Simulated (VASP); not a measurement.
# SiNi (Pnma) in VASP: single point with PBEsol

Aim: the single point of SiNi with PBEsol.

Everything below comes from runs of VASP 6.6.1. Logs are shortened: lines on timing, memory, paths and dates and some standing lists are left out, and cuts for length are marked.

## Step 1: The cell of the first run

It takes space group Pnma (No. 62, orthorhombic). The conventional cell has a = 5.224 Å, b = 3.371 Å, c = 5.660 Å, α = 90.00°, β = 90.00°, γ = 90.00°. Ni (site symmetry m) has 6 Si at 2.30 to 2.42 Å and 4 Ni at 2.71 Å within 3.0 Å. Si (site symmetry m) has 6 Ni at 2.30 to 2.42 Å and 2 Si at 2.68 Å within 3.0 Å.

## Step 2: Single point, PBEsol, collinear spin, ferromagnetic start

Input file INCAR:

```
SYSTEM = SiNi
PREC = Accurate
ENCUT = 520
EDIFF = 1E-7
ISMEAR = 0
SIGMA = 0.02
LREAL = .FALSE.
LASPH = .TRUE.
NELM = 150
ALGO = Normal
ISIF = 2
LWAVE = .FALSE.
LCHARG = .TRUE.
ISPIN = 2
MAGMOM = 1 1 1 1 0 0 0 0
LORBIT = 11
LMAXMIX = 4
GGA = PS
LVHAR = .TRUE.
NBANDS = 42
KPAR = 4
```

Input file KPOINTS:

```
Automatic mesh
0
G
  6 10 6
  0 0 0
```

Input file POSCAR:

```
SiNi
1.0
    5.2243221431      0.0000000000      0.0000000000
    0.0000000000      3.3711526446      0.0000000000
    0.0000000000      0.0000000000      5.6603976687
Ni Si
4 4
Direct
    0.9922100000      0.7500000000      0.8124800000
    0.5077900000      0.2500000000      0.3124800000
    0.4922100000      0.7500000000      0.6875200000
    0.0077900000      0.2500000000      0.1875200000
    0.6787200000      0.2500000000      0.9175000000
    0.8212800000      0.7500000000      0.4175000000
    0.1787200000      0.2500000000      0.5825000000
    0.3212800000      0.7500000000      0.0825000000
```

Potentials or basis: VASP PAW PBE potentials, release 64 (Ni, Si).

Started as:

```
cat potpaw_PBE.64/Ni/POTCAR potpaw_PBE.64/Si/POTCAR > POTCAR
mpirun -np 4 vasp_std > vasp.out
```

OUTCAR:

```text
SYSTEM = SiNi
   PREC = Accurate
   ENCUT = 520
   EDIFF = 1E-7
   ISMEAR = 0
   LREAL = .FALSE.
   LASPH = .TRUE.
   NELM = 150
   ISIF = 2
   ISPIN = 2
   LORBIT = 11
   GGA = PS

 ion  position               nearest neighbor table
   1  0.992  0.750  0.812-   8 2.30   7 2.34   7 2.34   6 2.41   5 2.42   5 2.42   3 2.71   3 2.71
                             4 2.71   4 2.71
   2  0.508  0.250  0.312-   7 2.30   8 2.34   8 2.34   5 2.41   6 2.42   6 2.42   4 2.71   4 2.71
                             3 2.71   3 2.71
   3  0.492  0.750  0.688-   6 2.30   5 2.34   5 2.34   8 2.41   7 2.42   7 2.42   1 2.71   1 2.71
                             2 2.71   2 2.71
   4  0.008  0.250  0.188-   5 2.30   6 2.34   6 2.34   7 2.41   8 2.42   8 2.42   2 2.71   2 2.71
                             1 2.71   1 2.71
   5  0.679  0.250  0.917-   4 2.30   3 2.34   3 2.34   2 2.41   1 2.42   1 2.42   8 2.68   8 2.68

   6  0.821  0.750  0.417-   3 2.30   4 2.34   4 2.34   1 2.41   2 2.42   2 2.42   7 2.68   7 2.68

   7  0.179  0.250  0.583-   2 2.30   1 2.34   1 2.34   4 2.41   3 2.42   3 2.42   6 2.68   6 2.68

   8  0.321  0.750  0.083-   1 2.30   2 2.34   2 2.34   3 2.41   4 2.42   4 2.42   5 2.68   5 2.68

  LATTYP: Found a simple orthorhombic cell.
 ALAT       =     3.3711526446
 B/A-ratio  =     1.5497139091
 C/A-ratio  =     1.6790689314

  Lattice vectors:

 A1 = (   0.0000000000,  -3.3711526446,   0.0000000000)
 A2 = (   5.2243221431,   0.0000000000,   0.0000000000)
 A3 = (   0.0000000000,   0.0000000000,   5.6603976687)

Analysis of symmetry for initial positions (statically):
=====================================================================
 Subroutine PRICEL returns:
 Original cell was already a primitive cell.

 Routine SETGRP: Setting up the symmetry group for a
 simple orthorhombic supercell.

 Subroutine GETGRP returns: Found  8 space group operations
 (whereof  2 operations were pure point group operations)
 out of a pool of  8 trial point group operations.

The static configuration has the point symmetry S_2 .
 The point group associated with its full space group is D_2h.

Analysis of symmetry for dynamics (positions and initial velocities):
=====================================================================
 Subroutine PRICEL returns:
 Original cell was already a primitive cell.

 Routine SETGRP: Setting up the symmetry group for a
 simple orthorhombic supercell.

 Subroutine GETGRP returns: Found  8 space group operations
 (whereof  2 operations were pure point group operations)
 out of a pool of  8 trial point group operations.

The dynamic configuration has the point symmetry S_2 .
 The point group associated with its full space group is D_2h.

[... 172 lines left out ...]
  free energy    TOTEN  =       -52.10624946 eV

  energy without entropy =      -52.10552848  energy(sigma->0) =      -52.10588897

 E-fermi :   9.8900     XC(G=0): -12.1872

 val. band max:        9.8839984359   @ k =   0.3333   0.2000   0.3333
 cond. band min:       9.8976726177   @ k =   0.5000   0.2000   0.3333
 fundamental gap:      0.0136741819
 Fermi energy:         9.8899849470

 spin component 1

 k-point     1 :       0.0000    0.0000    0.0000
  band No.  band energies     occupation
      1      -2.8491      1.00000
      2       0.3863      1.00000
      3       1.7280      1.00000
      4       2.1903      1.00000
      5       3.5384      1.00000
      6       4.0183      1.00000
[... 1021 lines left out ...]
     39      17.2617      0.00000
     40      17.2617      0.00000

 [... further k-points ...]

 spin component 2

 k-point     1 :       0.0000    0.0000    0.0000
  band No.  band energies     occupation
      1      -2.8491      1.00000
      2       0.3863      1.00000
      3       1.7280      1.00000
      4       2.1904      1.00000
      5       3.5384      1.00000
      6       4.0183      1.00000
[... 1021 lines left out ...]
     39      17.2617      0.00000
     40      17.2617      0.00000

 [... further k-points ...]

 [bands above 40 left out]

------------------------ aborting loop because EDIFF is reached ----------------------------------------

  FORCE on cell =-STRESS in cart. coord.  units (eV):
  Direction    XX          YY          ZZ          XY          YZ          ZX
  --------------------------------------------------------------------------------------
  -------------------------------------------------------------------------------------
  Total       -5.2669900     -5.6110684     -5.6317392      0.0000000      0.0000000      0.0000000
  in kB      -84.6482080    -90.1780497    -90.5102585      0.0000000      0.0000000      0.0000000
  external PRESSURE =     -88.4455054 kB  Pullay stress =       0.0000000 kB

 VOLUME and BASIS-vectors are now :
 -----------------------------------------------------------------------------
  energy-cutoff  :      520.00
  volume of cell :       99.69
      direct lattice vectors                 reciprocal lattice vectors
     5.224322143  0.000000000  0.000000000     0.191412392  0.000000000  0.000000000
     0.000000000  3.371152645  0.000000000     0.000000000  0.296634447  0.000000000
     0.000000000  0.000000000  5.660397669     0.000000000  0.000000000  0.176666033

 POSITION                                       TOTAL-FORCE (eV/Angst)
 -----------------------------------------------------------------------------------
      5.18362      2.52836      4.59896         0.025350     -0.000000     -0.087143
      2.65286      0.84279      1.76876        -0.025350     -0.000000     -0.087143
      2.57146      2.52836      3.89164         0.025350      0.000000      0.087143
      0.04070      0.84279      1.06144        -0.025350     -0.000000      0.087143
      3.54585      0.84279      5.19341         0.100877     -0.000000     -0.010469
      4.29063      2.52836      2.36322        -0.100877     -0.000000     -0.010469
      0.93369      0.84279      3.29718         0.100877      0.000000      0.010469
      1.67847      2.52836      0.46698        -0.100877      0.000000      0.010469
 -----------------------------------------------------------------------------------
    total drift:                                0.000000      0.000000     -0.000000

  FREE ENERGIE OF THE ION-ELECTRON SYSTEM (eV)
  ---------------------------------------------------
  free  energy   TOTEN  =       -52.1062494629 eV

  energy  without entropy=      -52.1055284796  energy(sigma->0) =      -52.10588897

 total charge

# of ion       s       p       d       tot
------------------------------------------
    1        0.490   0.611   8.435   9.537
    2        0.490   0.611   8.435   9.537
    3        0.490   0.611   8.435   9.537
    4        0.490   0.611   8.435   9.537
    5        0.761   0.832   0.000   1.592
    6        0.761   0.832   0.000   1.592
    7        0.761   0.832   0.000   1.592
    8        0.761   0.832   0.000   1.592
--------------------------------------------------
tot          5.002   5.772  33.741  44.515

 magnetization (x)

# of ion       s       p       d       tot
------------------------------------------
    1        0.000   0.000  -0.000  -0.000
    2        0.000   0.000  -0.000  -0.000
    3        0.000   0.000  -0.000  -0.000
    4        0.000   0.000  -0.000  -0.000
    5        0.000   0.000   0.000   0.000
    6        0.000   0.000   0.000   0.000
    7        0.000   0.000   0.000   0.000
    8        0.000   0.000   0.000   0.000
--------------------------------------------------
tot          0.000   0.000  -0.000  -0.000
```

It took 7.4 min on 4 MPI ranks of Oxide Virtual Turin-like, shared host; peak memory 0.61 GiB.

Results:

| Quantity | Value |
| --- | --- |
| Free energy | -52.1062 eV |
| Pressure | -8.8 GPa |
| Largest force | 0.101 eV/Å |
| Band gap on the k mesh | zero (filled and empty bands overlap) |
| Net moment | 0.00 μB per cell |
| Valence electrons inside the program's atomic spheres | Ni 9.54; Si 1.59 |

Forces in eV/Å, atoms in the order of the input:
```
Ni   0.025  0.000 -0.087
Ni  -0.025  0.000 -0.087
Ni   0.025  0.000  0.087
Ni  -0.025  0.000  0.087
Si   0.101  0.000 -0.010
Si  -0.101  0.000 -0.010
Si   0.101  0.000  0.010
Si  -0.101  0.000  0.010
```

Stress tensor (GPa, compression positive):
```
-8.46  0.00  0.00
 0.00 -9.02  0.00
 0.00  0.00 -9.05
```

Levels at points of the mesh, in eV from the Fermi level:
Spin up:
```csv
k point,band 24,band 25,band 26,band 27,band 28,band 29,band 30,band 31,band 32,band 33
"(0.00, 0.00, 0.00)",-1.87,-1.77,-1.13,-0.93,-0.92,0.54,1.14,3.34,3.98,4.10
"(0.50, 0.00, 0.00)",-1.91,-1.77,-1.77,0.91,0.91,1.19,1.19,3.63,3.63,4.41
"(0.00, 0.50, 0.00)",-1.99,-1.77,-1.77,-1.35,-1.35,-0.60,-0.60,1.94,1.94,2.45
"(0.50, 0.50, 0.00)",-1.94,-1.62,-1.62,-1.62,-1.62,0.45,0.45,0.45,0.45,4.12
"(0.00, 0.00, 0.50)",-1.99,-1.43,-1.43,-0.27,-0.27,1.05,1.05,3.16,3.16,4.32
"(0.50, 0.00, 0.50)",-2.01,-1.05,-1.05,0.68,0.68,2.35,2.35,2.74,2.74,2.86
"(0.00, 0.50, 0.50)",-1.89,-1.86,-1.86,-1.63,-1.63,0.13,0.13,1.21,1.21,2.30
"(0.50, 0.50, 0.50)",-2.07,-1.78,-1.78,-1.78,-1.78,2.49,2.49,2.49,2.49,3.41
```
Spin down:
| k point | band 25 | band 26 | band 27 | band 28 | band 29 | band 30 | band 31 | band 32 |
| --- | --- | --- | --- | --- | --- | --- | --- | --- |
| (0.00, 0.00, 0.00) | -1.77 | -1.13 | -0.93 | -0.92 | 0.54 | 1.14 | 3.34 | 3.98 |
| (0.50, 0.00, 0.00) | -1.77 | -1.77 | 0.91 | 0.91 | 1.19 | 1.19 | 3.63 | 3.63 |
| (0.00, 0.50, 0.00) | -1.77 | -1.77 | -1.35 | -1.35 | -0.60 | -0.60 | 1.94 | 1.94 |
| (0.50, 0.50, 0.00) | -1.62 | -1.62 | -1.62 | -1.62 | 0.45 | 0.45 | 0.45 | 0.45 |
| (0.00, 0.00, 0.50) | -1.43 | -1.43 | -0.27 | -0.27 | 1.05 | 1.05 | 3.16 | 3.16 |
| (0.50, 0.00, 0.50) | -1.05 | -1.05 | 0.68 | 0.68 | 2.35 | 2.35 | 2.74 | 2.74 |
| (0.00, 0.50, 0.50) | -1.86 | -1.86 | -1.63 | -1.63 | 0.13 | 0.13 | 1.21 | 1.21 |
| (0.50, 0.50, 0.50) | -1.78 | -1.78 | -1.78 | -1.78 | 2.49 | 2.49 | 2.49 | 2.49 |

Caveat: the cell stands under tension; the moments typed at the start vanished in this run; the PAW data sets were made with another functional, which shifts forces and pressure a little.
